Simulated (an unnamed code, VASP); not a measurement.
One calculation of InGaAs2, two programs

```xyz
4
Lattice="2.1804 1.2589 6.8086 -2.1804 1.2589 6.8086 0.0000 -2.5178 6.8086" Properties=species:S:1:pos:R:3 pbc="T T T"
In    0.0000    0.0000   12.7528
Ga    0.0000    0.0000    2.5530
As    0.0000    0.0000    0.1076
As    0.0000    0.0000   10.1187
```

Alike in both runs: task single point; functional PBEsol; k mesh 12 × 12 × 12; occupations gaussian, width 0.15 eV; no spin polarisation.

|  | VASP | unnamed code |
| --- | --- | --- |
| version | VASP 6.6.1 | unnamed code |
| potentials or method | VASP PAW PBE potentials, release 64 (In_d, Ga_d, As) | scalar-relativistic, plane waves, PAW |
| plane-wave cutoff (eV) | 500 | 420 |
| valence electrons in the cell | 36 | 56 |

The unnamed code gave:

```
gap on the k mesh at the Fermi level (eV)                     : none
pressure (GPa)                                                : -4.5
traceless stress, the component that is largest in VASP (GPa) : 3.08
rms of the force components (eV/Å)                            : 0.193
```

Task: Which values does VASP return?

Result: gap on the k mesh at the Fermi level (eV): none; pressure (GPa): -4.4; traceless stress, the component that is largest in VASP (GPa): 3.09; rms of the force components (eV/Å): 0.194.

VASP's potentials were made for PBE, not for PBEsol, and the unnamed code warns of the same on its side. Atom by atom the forces differ by 0.002 eV/Å (rms over components). A gap of «none» marks a metal or a gap that the smearing closes. VASP's potentials hold 36 valence electrons a cell and the unnamed code's 56, so a difference there can come from the potentials and not from the codes.

Cost of the runs:

- unnamed code: 82 s of wall time on 2 threads of an Arm Neoverse N1, started by `dft run input.yaml --threads 2 --pin off --max-ram 4096MiB --backend cpu --events-out ev --progress --plain --runs-dir out`.

Each time is that of a single run on a shared host, so it is rough. A time includes anything else that the run computed. The unnamed code was a development build. These times show the scale of the cost.
